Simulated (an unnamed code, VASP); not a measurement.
# Two plane-wave programs on TiCdC4N4

```
Ti Cd C N
1.0
     6.01079    0.00000    0.00000
     0.00000    6.01079    0.00000
     0.00000    0.00000    6.01079
Ti Cd C N
1 1 4 4
Direct
  0.00000 0.00000 0.00000
  0.50000 0.50000 0.50000
  0.18615 0.18615 0.18615
  0.18615 0.81385 0.81385
  0.81385 0.18615 0.81385
  0.81385 0.81385 0.18615
  0.29853 0.29853 0.29853
  0.29853 0.70147 0.70147
  0.70147 0.29853 0.70147
  0.70147 0.70147 0.29853
```

Alike in both runs: task single point; functional PBE; k mesh 4 × 4 × 4; occupations gaussian, width 0.1 eV; collinear spin.

|  | VASP | unnamed code |
| --- | --- | --- |
| version | VASP 6.6.1 | unnamed code |
| potentials or method | VASP PAW PBE potentials, release 64 (Ti_sv, Cd, C, N) | scalar-relativistic, plane waves, PAW |
| plane-wave cutoff (eV) | 520 | 420 |
| valence electrons in the cell | 60 | 68 |

|  | VASP | unnamed code | unnamed code less VASP |
| --- | --- | --- | --- |
| gap on the k mesh at the Fermi level (eV) | 0.71 | 0.71 | +0.002 |
| least direct gap on the mesh (eV) | 0.76 | 0.76 | -0.001 |
| pressure (GPa) | 9.1 | 8.6 | -0.50 |
| rms of the force components (eV/Å) | 0.718 | 0.868 | +0.1494 |
| net moment per atom (μB) | 0.20 | 0.20 | 0.000 |
| size of the moment on the site where the two differ most (μB) | 1.09 | 0.75 | -0.339 |

Site moments also hang on the region over which each program counts them. Atom by atom the forces differ by 0.171 eV/Å (rms over components). VASP's potentials hold 60 valence electrons a cell and the unnamed code's 68, so a difference there can come from the potentials and not from the codes.

Noted on VASP's run: the standard files for N, O and F lose accuracy on very short bonds.

How long it took:

|  | VASP | unnamed code |
| --- | --- | --- |
| wall time | not given | 13 s |
| run on | 1 core | 1 thread |
| processor | Intel Xeon Platinum 8488C (Sapphire Rapids) | Intel Xeon Platinum 8488C (Sapphire Rapids) |
| launch command | `mpirun -np 1 vasp_std > vasp.out` | `dft run input.yaml --threads 1 --pin off --max-ram 2560MiB --backend cpu --events-out ev --progress --plain --runs-dir out` |

Each run was timed once on a host shared with other jobs, which can slow it. A time includes anything else that the run computed. The unnamed code was a development build. These times show the scale of the cost.
